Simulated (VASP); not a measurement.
# SnGe7 (P-43m) in VASP: single point with PBEsol

Aim: the single point of SnGe7 with PBEsol.

All numbers are computed with VASP 6.6.1; they aren't measurements. Logs are shortened: lines on timing, memory, paths and dates and some standing lists are left out, and cuts for length are marked.

## 1. The cell of the first run

It takes space group P-43m (No. 215, cubic). Conventional cell: a = 5.791 Å, b = 5.791 Å, c = 5.791 Å, α = 90.00°, β = 90.00°, γ = 90.00°. Within 3.4 Å of Sn (site symmetry -43m) lie 4 Ge at 2.59 Å. Ge (site symmetry -42m) has 4 Ge at 2.48 Å within 3.3 Å. Within 3.3 Å of Ge (site symmetry 3m) lie 3 Ge at 2.48 Å and 1 Sn at 2.59 Å.

## 2. Single point, PBEsol

File INCAR:

```
PREC = Accurate ; ENCUT = 520
EDIFF = 1E-6 ; ISMEAR = 0
SIGMA = 0.1 ; LREAL = F
LASPH = T ; NELM = 100
ALGO = Normal ; ISIF = 2
LWAVE = F ; LCHARG = F
GGA = PS ; NBANDS = 66
```

File KPOINTS:

```
Automatic mesh
0
Gamma
  6 6 6
```

File POSCAR:

```
SnGe7
1.0
    5.7907087136      0.0000000000      0.0000000000
    0.0000000000     -5.7907087136      0.0000000000
    0.0000000000      0.0000000000     -5.7907087136
Sn Ge
1 7
Direct
    0.0000000000      0.5000000000      0.5000000000
    0.5000000000      0.0000000000      0.5000000000
    0.5000000000      0.5000000000      0.0000000000
    0.0000000000      0.0000000000      0.0000000000
    0.2584852207      0.2415147793      0.2415147793
    0.7415147793      0.7584852207      0.2415147793
    0.7415147793      0.2415147793      0.7584852207
    0.2584852207      0.7584852207      0.7584852207
```

Potentials or basis: VASP PAW PBE potentials, release 64 (Sn_d, Ge_d).

On the command line:

```bash
> cat potpaw_PBE.64/Sn_d/POTCAR potpaw_PBE.64/Ge_d/POTCAR > POTCAR
> mpirun -np 1 vasp_std > vasp.out
```

OUTCAR:

```text
PREC = Accurate
   ENCUT = 520
   EDIFF = 1E-6
   ISMEAR = 0
   LREAL = F
   LASPH = T
   NELM = 100
   ISIF = 2
   GGA = PS

 ion  position               nearest neighbor table
   1  0.000  0.500  0.500-   5 2.59   6 2.59   7 2.59   8 2.59
   2  0.500  0.000  0.500-   5 2.48   6 2.48   7 2.48   8 2.48
   3  0.500  0.500  0.000-   5 2.48   6 2.48   7 2.48   8 2.48
   4  0.000  0.000  0.000-   5 2.48   6 2.48   7 2.48   8 2.48
   5  0.258  0.242  0.242-   2 2.48   3 2.48   4 2.48   1 2.59
   6  0.742  0.758  0.242-   2 2.48   3 2.48   4 2.48   1 2.59
   7  0.742  0.242  0.758-   2 2.48   3 2.48   4 2.48   1 2.59
   8  0.258  0.758  0.758-   2 2.48   3 2.48   4 2.48   1 2.59

  LATTYP: Found a simple cubic cell.
 ALAT       =     5.7907087136

  Lattice vectors:

 A1 = (   5.7907087136,   0.0000000000,   0.0000000000)
 A2 = (   0.0000000000,  -5.7907087136,   0.0000000000)
 A3 = (   0.0000000000,   0.0000000000,  -5.7907087136)

Analysis of symmetry for initial positions (statically):
=====================================================================
 Subroutine PRICEL returns:
 Original cell was already a primitive cell.

 Routine SETGRP: Setting up the symmetry group for a
 simple cubic supercell.

 Subroutine GETGRP returns: Found 24 space group operations
 (whereof  8 operations were pure point group operations)
 out of a pool of 48 trial point group operations.

The static configuration has the point symmetry D_2d.
 The point group associated with its full space group is T_d .

Analysis of symmetry for dynamics (positions and initial velocities):
=====================================================================
 Subroutine PRICEL returns:
 Original cell was already a primitive cell.

 Routine SETGRP: Setting up the symmetry group for a
 simple cubic supercell.

 Subroutine GETGRP returns: Found 24 space group operations
 (whereof  8 operations were pure point group operations)
 out of a pool of 48 trial point group operations.

The dynamic configuration has the point symmetry D_2d.
 The point group associated with its full space group is T_d .

 Subroutine INISYM returns: Found 24 space group operations
 (whereof  8 operations are pure point group operations),
 and found     1 'primitive' translations

----------------------------------------------------------------------------------------

                                     Primitive cell

  volume of cell :     194.1758

  direct lattice vectors                    reciprocal lattice vectors
     5.790708714  0.000000000  0.000000000     0.172690434  0.000000000  0.000000000
     0.000000000 -5.790708714  0.000000000     0.000000000 -0.172690434  0.000000000
     0.000000000  0.000000000 -5.790708714     0.000000000  0.000000000 -0.172690434

  length of vectors
     5.790708714  5.790708714  5.790708714     0.172690434  0.172690434  0.172690434

  position of ions in fractional coordinates (direct lattice)
     0.000000000  0.500000000  0.500000000
     0.500000000  0.000000000  0.500000000
     0.500000000  0.500000000  0.000000000
     0.000000000  0.000000000  0.000000000
     0.258485221  0.241514779  0.241514779
     0.741514779  0.758485221  0.241514779
     0.741514779  0.241514779  0.758485221
     0.258485221  0.758485221  0.758485221

  ion indices of the primitive-cell ions
   primitive index   ion index
                 1           1
                 2           2
                 3           3
                 4           4
                 5           5
                 6           6
                 7           7
                 8           8

----------------------------------------------------------------------------------------

 KPOINTS: Automatic mesh

Automatic generation of k-mesh.
 Grid dimensions read from file:
 generate k-points for:    6    6    6

 Generating k-lattice:

  Cartesian coordinates                     Fractional coordinates (reciprocal lattice)
     0.028781739  0.000000000  0.000000000     0.166666667  0.000000000  0.000000000
     0.000000000 -0.028781739  0.000000000     0.000000000  0.166666667  0.000000000
     0.000000000  0.000000000 -0.028781739     0.000000000  0.000000000  0.166666667

  Length of vectors
     0.028781739  0.028781739  0.028781739

  Shift w.r.t. Gamma in fractional coordinates (k-lattice)
     0.000000000  0.000000000  0.000000000

 Subroutine IBZKPT returns following result:
 ===========================================

 Found     20 irreducible k-points:

 Following reciprocal coordinates:
            Coordinates               Weight
  0.000000  0.000000  0.000000      1.000000
  0.166667  0.000000  0.000000      6.000000
  0.333333  0.000000  0.000000      6.000000
  0.500000  0.000000  0.000000      3.000000
  0.166667  0.166667  0.000000     12.000000
  0.333333  0.166667  0.000000     24.000000
[... 12 lines left out ...]
  0.500000  0.500000  0.333333      6.000000
  0.500000  0.500000  0.500000      1.000000
   k-points           NKPTS =     20   k-points in BZ     NKDIM =     20   number of bands    NBANDS=     66
   number of dos      NEDOS =    301   number of ions     NIONS =      8
   total plane-waves  NPLWV = 110592
   dimension x,y,z NGX =    48 NGY =   48 NGZ =   48
   dimension x,y,z NGXF=    96 NGYF=   96 NGZF=   96
   ions per type =               1   7
   NGX,Y,Z   is equivalent  to a cutoff of  13.78, 13.78, 13.78 a.u.
   NGXF,Y,Z  is equivalent  to a cutoff of  27.56, 27.56, 27.56 a.u.
 SYSTEM =  unknown system
   PREC   = accura    normal or accurate (medium, high low for compatibility)
   ISTART =      0    job   : 0-new  1-cont  2-samecut
   ICHARG =      2    charge: 1-file 2-atom 10-const
   ISPIN  =      1    spin polarized calculation?
   LNONCOLLINEAR =      F non collinear calculations
   LSORBIT =      F    spin-orbit coupling
   LASPH  =      T    aspherical Exc in radial PAW
   ENCUT  =  520.0 eV  38.22 Ry    6.18 a.u.  10.77 10.77 10.77*2*pi/ulx,y,z
   NELM   =    100;   NELMIN=  2; NELMDL= -5     # of ELM steps
   EDIFF  = 0.1E-05   stopping-criterion for ELM
   LREAL  =      F    real-space projection
   EDIFFG = 0.1E-04   stopping-criterion for IOM
   NSW    =      0    number of steps for IOM
   IBRION =     -1    ionic relax: 0-MD 1-quasi-New 2-CG
   NFREE  =      0    steps in history (QN), initial steepest desc. (CG)
   ISIF   =      2    stress and relaxation
   ISYM   =      2    0-nonsym 1-usesym 2-fastsym
   POTIM  = 0.5000    time-step for ionic-motion
   TEBEG  =    0.0;   TEEND  =   0.0 temperature during run
   PSTRESS=    0.0 pullay stress
   NELECT =     112.0000    total number of electrons
   NUPDOWN=      -1.0000    fix difference up-down
   EMIN   =  10.00;   EMAX   =-10.00  energy-range for DOS
   EFERMI =   0.00;   METHOD = LEGACY
   ISMEAR =     0;   SIGMA  =   0.10  broadening in eV -4-tet -1-fermi 0-gaus
   EFERMI_NEDOS =   21; number of points for ismear=-14 and -15
   IALGO  =     38    algorithm
   IMIX   =      4    mixing-type and parameters
     AMIX     =   0.40;   BMIX     =  1.00
     AMIX_MAG =   1.60;   BMIX_MAG =  1.00
  volume/ion in A,a.u.               =      24.27       163.80
  Fermi-wavevector in a.u.,A,eV,Ry     =   1.362749  2.575222 25.267163  1.857084
  Thomas-Fermi vector in A             =   2.489211
   LORBIT       =      0    0 simple, 1 ext, 2 COOP (PROOUT), +10 PAW based schemes
   GGA     = PS    functional components
   LHFCALC =     F    Hartree Fock is set to
   AEXX    =    0.0000 exact exchange contribution
   IVDW    =     0    specifies the selected vdW correction
   LEPSILON=     F    determine dielectric tensor
   LRPA    =     F    only Hartree local field effects (RPA)
 non-spin polarized calculation
 Gauss-broadening in eV      SIGMA  =   0.10
  energy-cutoff  :      520.00
  volume of cell :      194.18
 maximum number of plane-waves:      5260
 NGX is ok and might be reduce to    48
   NGX = 21   NGY = 21   NGZ = 21

 number of electron     112.0000064 magnetization

 Free energy of the ion-electron system (eV)
  ---------------------------------------------------
  ext. energy  EPLUGINS =         0.00000000
  ---------------------------------------------------
  free energy    TOTEN  =       -38.54580078 eV

  energy without entropy =      -38.54366022  energy(sigma->0) =      -38.54473050

 E-fermi :   4.8559     XC(G=0):  -9.9187

 val. band max:        4.7711910478   @ k =   0.1667   0.1667   0.0000
 cond. band min:       4.9303704564   @ k =   0.0000   0.0000   0.0000
 fundamental gap:      0.1591794085
 Fermi energy:         4.8559367177

 k-point     1 :       0.0000    0.0000    0.0000
  band No.  band energies     occupation
      1     -19.9114      2.00000
      2     -19.9114      2.00000
      3     -19.9114      2.00000
      4     -19.8859      2.00000
      5     -19.8859      2.00000
      6     -19.8859      2.00000
[... 58 lines left out ...]
     65       7.4044      0.00000
     66       7.4044      0.00000

 k-point     2 :       0.1667    0.0000    0.0000
  band No.  band energies     occupation
      1     -19.9135      2.00000
      2     -19.9120      2.00000
      3     -19.9120      2.00000
      4     -19.8903      2.00000
      5     -19.8876      2.00000
      6     -19.8876      2.00000
[... 58 lines left out ...]
     65       7.9914      0.00000
     66       7.9914      0.00000

 k-point     3 :       0.3333    0.0000    0.0000
  band No.  band energies     occupation
      1     -19.9172      2.00000
      2     -19.9132      2.00000
      3     -19.9132      2.00000
      4     -19.8971      2.00000
      5     -19.8899      2.00000
      6     -19.8899      2.00000
[... 1162 lines left out ...]
     65       8.7332      0.00000
     66       8.7478      0.00000

 k-point    20 :       0.5000    0.5000    0.5000
  band No.  band energies     occupation
      1     -19.8986      2.00000
      2     -19.8986      2.00000
      3     -19.8986      2.00000
      4     -19.8931      2.00000
      5     -19.8931      2.00000
      6     -19.8870      2.00000
[... 58 lines left out ...]
     65       8.5632      0.00000
     66       8.5653      0.00000

------------------------ aborting loop because EDIFF is reached ----------------------------------------

  FORCE on cell =-STRESS in cart. coord.  units (eV):
  Direction    XX          YY          ZZ          XY          YZ          ZX
  --------------------------------------------------------------------------------------
  -------------------------------------------------------------------------------------
  Total       -0.1008457     -0.1008457     -0.1008457      0.0000000      0.0000000      0.0000000
  in kB       -0.8320944     -0.8320944     -0.8320944      0.0000000      0.0000000      0.0000000
  external PRESSURE =      -0.8320944 kB  Pullay stress =       0.0000000 kB

 VOLUME and BASIS-vectors are now :
 -----------------------------------------------------------------------------
  energy-cutoff  :      520.00
  volume of cell :      194.18
      direct lattice vectors                 reciprocal lattice vectors
     5.790708714  0.000000000  0.000000000     0.172690434  0.000000000  0.000000000
     0.000000000 -5.790708714  0.000000000     0.000000000 -0.172690434  0.000000000
     0.000000000  0.000000000 -5.790708714     0.000000000  0.000000000 -0.172690434

 POSITION                                       TOTAL-FORCE (eV/Angst)
 -----------------------------------------------------------------------------------
      0.00000     -2.89535     -2.89535         0.000000      0.000000     -0.000000
      2.89535      0.00000     -2.89535         0.000000      0.000000     -0.000000
      2.89535     -2.89535      0.00000         0.000000      0.000000     -0.000000
      0.00000      0.00000      0.00000         0.000000     -0.000000     -0.000000
      1.49681     -1.39854     -1.39854        -0.000653     -0.000653     -0.000653
      4.29390     -4.39217     -1.39854         0.000653      0.000653     -0.000653
      4.29390     -1.39854     -4.39217         0.000653     -0.000653      0.000653
      1.49681     -4.39217     -4.39217        -0.000653      0.000653      0.000653
 -----------------------------------------------------------------------------------
    total drift:                               -0.000000      0.000000     -0.000000

  FREE ENERGIE OF THE ION-ELECTRON SYSTEM (eV)
  ---------------------------------------------------
  free  energy   TOTEN  =       -38.5458007757 eV

  energy  without entropy=      -38.5436602161  energy(sigma->0) =      -38.54473050
```

It took 8 min on 1 thread of AMD EPYC, shared host; peak memory 0.4 GiB.

What came out:

```
Free energy            : -38.5458 eV
Pressure               : -0.1 GPa
Band gap on the k mesh : zero (bands 56 and 57 overlap by 0.21 eV)
```

Levels at points of the mesh, in eV from the Fermi level:
```csv
k point,band 52,band 53,band 54,band 55,band 56,band 57,band 58,band 59,band 60,band 61
"(0.00, 0.00, 0.00)",-2.86,-2.86,-0.48,0.07,0.07,0.07,0.66,0.66,0.66,0.85
"(0.50, 0.00, 0.00)",-3.66,-2.10,-2.10,-1.69,-1.69,0.92,1.00,2.38,2.78,4.03
"(0.50, 0.50, 0.00)",-3.64,-1.74,-1.46,-1.20,-1.20,1.57,1.57,2.03,2.19,4.52
"(0.50, 0.50, 0.50)",-1.42,-1.42,-0.98,-0.98,-0.98,-0.14,-0.14,-0.14,0.65,3.50
```

Caveat: semilocal functionals underestimate gaps, and a narrow one can read as zero; the PAW data sets were made with another functional, which shifts forces and pressure a little; spin-orbit coupling is left out, which moves the levels of the heavy elements.

The gap in the log of VASP goes by the Fermi energy; the results here count the filled bands.